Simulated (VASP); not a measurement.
Wanted: the native input for a VASP 6.6.1 run.

| Property | Result |
| --- | --- |
| Task | single point |
| Functional | PBEsol |
| Dispersion | D4 |
| Potentials or basis | VASP PAW PBE potentials, release 64 (Zr_sv, O) |
| Cutoff | 600 eV |
| k mesh | 5 × 5 × 5 |
| Occupations | fermi-dirac, width 0.05 eV |
| Spin | no spin polarisation |
| Dipole correction | no |
| Further INCAR settings | ALGO = Normal; EDIFF = 1e-06; NBANDS = 60 |

The structure of ZrO2 lies in POSCAR:

```
ZrO2
1.0
    5.1141439252      0.0000000000      0.0000000000
    0.0000000000      5.1673841829      0.0000000000
   -0.8420719561      0.0000000000      5.2198881698
Zr O
4 8
Direct
    0.2762000000      0.4603000000      0.7090000000
    0.7238000000      0.9603000000      0.7910000000
    0.7238000000      0.5397000000      0.2910000000
    0.2762000000      0.0397000000      0.2090000000
    0.0694000000      0.1685000000      0.8463000000
    0.9306000000      0.6685000000      0.6537000000
    0.9306000000      0.8315000000      0.1537000000
    0.0694000000      0.3315000000      0.3463000000
    0.4490000000      0.7441000000      0.9792000000
    0.5510000000      0.2441000000      0.5208000000
    0.5510000000      0.2559000000      0.0208000000
    0.4490000000      0.7559000000      0.4792000000
```

These files were run (other wordings do the same):

INCAR

```
SYSTEM = ZrO2
PREC = Accurate
ENCUT = 600
EDIFF = 1E-6
ISMEAR = -1
SIGMA = 0.05
LREAL = .False.
LASPH = .True.
NELM = 120
ALGO = Normal
ISIF = 2
LWAVE = .False.
LCHARG = .True.
GGA = PS
IVDW = 13
LELF = .True.
LVHAR = .True.
NBANDS = 60
GGA_COMPAT = .False.
```

KPOINTS

```
regular mesh
0
Gamma
  5 5 5
  0 0 0
```

Potentials or basis: VASP PAW PBE potentials, release 64 (Zr_sv, O).

The run is started by

```console
$ cat potpaw_PBE.64/Zr_sv/POTCAR potpaw_PBE.64/O/POTCAR > POTCAR
$ mpirun -np 1 vasp_std > vasp.out
```

Results of the run:

```json
{
  "Pressure": "1.4 GPa",
  "Largest force": "0.192 eV/Å",
  "Band gap on the k mesh": "3.69 eV, indirect (least direct gap 3.74 eV)",
  "Dispersion energy per atom": "-0.116 eV"
}
```

Caveat: the PAW data sets were made with another functional, which shifts forces and pressure a little.

It took 8.2 min on 1 thread of Intel Xeon 6975P-C (shared host), peak memory 0.43 GiB.
